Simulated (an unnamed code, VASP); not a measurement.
**Two plane-wave programs on B5W2**

```
B W
1.0
     3.09508    0.00000    0.00000
    -1.54754    2.68042    0.00000
     0.00000    0.00000   27.73987
B W
10 4
Direct
  0.66667 0.33333 0.26293
  0.33333 0.66667 0.25677
  0.00000 0.00000 0.29530
  0.00000 0.00000 0.40738
  0.33333 0.66667 0.40730
  0.33333 0.66667 0.54272
  0.00000 0.00000 0.51892
  0.66667 0.33333 0.57390
  0.66667 0.33333 0.68529
  0.00000 0.00000 0.68613
  0.66667 0.33333 0.35104
  0.66667 0.33333 0.46247
  0.33333 0.66667 0.62792
  0.33333 0.66667 0.73620
```

Alike in both runs: task single point; functional PBE; k mesh 12 × 12 × 1; occupations gaussian, width 0.1 eV; no spin polarisation.

|  | VASP | unnamed code |
| --- | --- | --- |
| version | VASP 6.6.1 | unnamed code |
| potentials or method | VASP PAW PBE potentials, release 64 (B, W_sv) | scalar-relativistic, plane waves, PAW |
| plane-wave cutoff (eV) | 520 | 420 |
| valence electrons in the cell | 86 | 86 |

The unnamed code gave:

```
gap on the k mesh at the Fermi level (eV) : none
rms of the force components (eV/Å)        : 0.002
```

Task: Which values does VASP return?

Result: gap on the k mesh at the Fermi level (eV): none; rms of the force components (eV/Å): 0.009.

A gap of «none» marks a metal or a gap that the smearing closes. With one functional, cell and mesh, what is left measures potentials, basis and numerics. The unnamed code's warnings: xc potential rough in thin density.

Spin-orbit coupling is off throughout.

How long it took:

|  | VASP | unnamed code |
| --- | --- | --- |
| wall time | not given | 84 s |
| run on | 1 core | 2 threads |
| processor | AMD EPYC 9R45 (Zen 5) | Arm Neoverse V1 |
| launch command | `mpirun -np 1 vasp_std > vasp.out` | `dft run input.yaml --threads 2 --pin off --max-ram 5632MiB --backend cpu --events-out ev --progress --plain --runs-dir out` |

Each run was timed once on a host shared with other jobs, which can slow it. A run may also have computed things that aren't shown. The unnamed code was a development build. These times show the scale of the cost.
